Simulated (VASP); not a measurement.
Here is a VASP 6.6.1 calculation.

Contents of INCAR:

```
SYSTEM = TiO2
PREC = Accurate
ENCUT = 1340
EDIFF = 1E-6
ISMEAR = -1
SIGMA = 0.05
LREAL = .FALSE.
LASPH = .TRUE.
NELM = 120
ALGO = Normal
ISIF = 2
LWAVE = .FALSE.
LCHARG = .FALSE.
GGA = PE
NBANDS = 60
GGA_COMPAT = .FALSE.
```

The input KPOINTS:

```
regular mesh
0
G
  3 3 1
  0 0 0
```

File POSCAR:

```
TiO2
1.0
    1.4740970000     -4.7965300000      0.0000000000
    1.4740970000      4.7965300000      0.0000000000
    0.0000000000      0.0000000000     10.2352230000
Ti O
4 8
Direct
    0.8669130000      0.1330870000      0.5831420000
    0.1330870000      0.8669130000      0.4168580000
    0.8669130000      0.1330870000      0.9168580000
    0.1330870000      0.8669130000      0.0831420000
    0.5000000000      0.5000000000      0.5000000000
    0.5000000000      0.5000000000      0.0000000000
    0.9342350000      0.0657650000      0.7500000000
    0.0657650000      0.9342350000      0.2500000000
    0.7544000000      0.2456000000      0.1028660000
    0.2456000000      0.7544000000      0.8971340000
    0.2456000000      0.7544000000      0.6028660000
    0.7544000000      0.2456000000      0.3971340000
```

Potentials or basis: VASP PAW PBE potentials, release 64 (Ti_sv, O_h).

Run with:

```bash
$ cat potpaw_PBE.64/Ti_sv/POTCAR potpaw_PBE.64/O_h/POTCAR > POTCAR
$ mpirun -np 1 vasp_std > vasp.out
```

Problem. Estimate the largest force.

Solution. 0.153 eV/Å.

Problem. Estimate the band gap on the k mesh.

Solution. 2.78 eV (least direct gap 2.81 eV).

Problem. Estimate the pressure.

Solution. -1.0 GPa.

Stress tensor (GPa, compression positive):
```
-0.67  0.00  0.00
 0.00 -1.59  0.00
 0.00  0.00 -0.77
```

Caveat: the k points lie up to 0.74 Å⁻¹ apart. A k mesh can miss the band edges.

The PBE single point behind this (12 atoms in its input) took 6.1 min of wall time on one MPI rank of Intel Xeon Platinum 8259CL (Skylake/Cascade Lake). The host was shared with other jobs, which can slow a run.
